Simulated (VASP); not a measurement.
Wanted: the native input for a VASP 6.6.1 run.

| Item | Value |
| --- | --- |
| Task | single point |
| Functional | PBEsol |
| Potentials or basis | VASP PAW PBE potentials, release 64 (Zr_sv, O) |
| Cutoff | 600 eV |
| k mesh | 12 × 12 × 12 |
| Occupations | gaussian, width 0.02 eV |
| Spin | no spin polarisation |
| Dipole correction | no |
| Further INCAR settings | ALGO = Normal; EDIFF = 1e-06; NBANDS = 33 |

The structure of ZrO2 lies in POSCAR:

```
ZrO2
1.0
   -1.9990460840      1.9990460840      5.3267535435
    1.9990460840     -1.9990460840      5.3267535435
    1.9990460840      1.9990460840     -5.3267535435
Zr O
2 4
Direct
    0.0000000000      0.0000000000      0.0000000000
    0.7500000000      0.2500000000      0.5000000000
    0.7986545749      0.7986545749      0.0000000000
    0.2013454251      0.2013454251      0.0000000000
    0.9513454251      0.4513454251      0.5000000000
    0.5486545749      0.0486545749      0.5000000000
```

One way to write it, as run:

INCAR

```
SYSTEM = ZrO2
  PREC = Accurate
  ENCUT = 600
  EDIFF = 1E-6
  ISMEAR = 0
  SIGMA = 0.02
  LREAL = .FALSE.
  LASPH = .TRUE.
  NELM = 120
  ALGO = Normal
  ISIF = 2
  LWAVE = .FALSE.
  LCHARG = .FALSE.
  GGA = PS
  NBANDS = 33
  GGA_COMPAT = .FALSE.
```

KPOINTS

```
Automatic mesh
0
G
  12 12 12
  0 0 0
```

Potentials or basis: VASP PAW PBE potentials, release 64 (Zr_sv, O).

Run with:

```sh
$ cat potpaw_PBE.64/Zr_sv/POTCAR potpaw_PBE.64/O/POTCAR > POTCAR
$ mpirun -np 1 vasp_std > vasp.out
```

It gave:

```
Pressure               : 0.3 GPa
Largest force          : 0.006 eV/Å
Band gap on the k mesh : 3.90 eV (least direct gap 4.11 eV)
```

Caveat: the PAW data sets were made with another functional, which shifts forces and pressure a little.

Wall time 25 min on 1 thread of Intel Xeon 8259CL (shared host), peak memory 0.64 GiB.
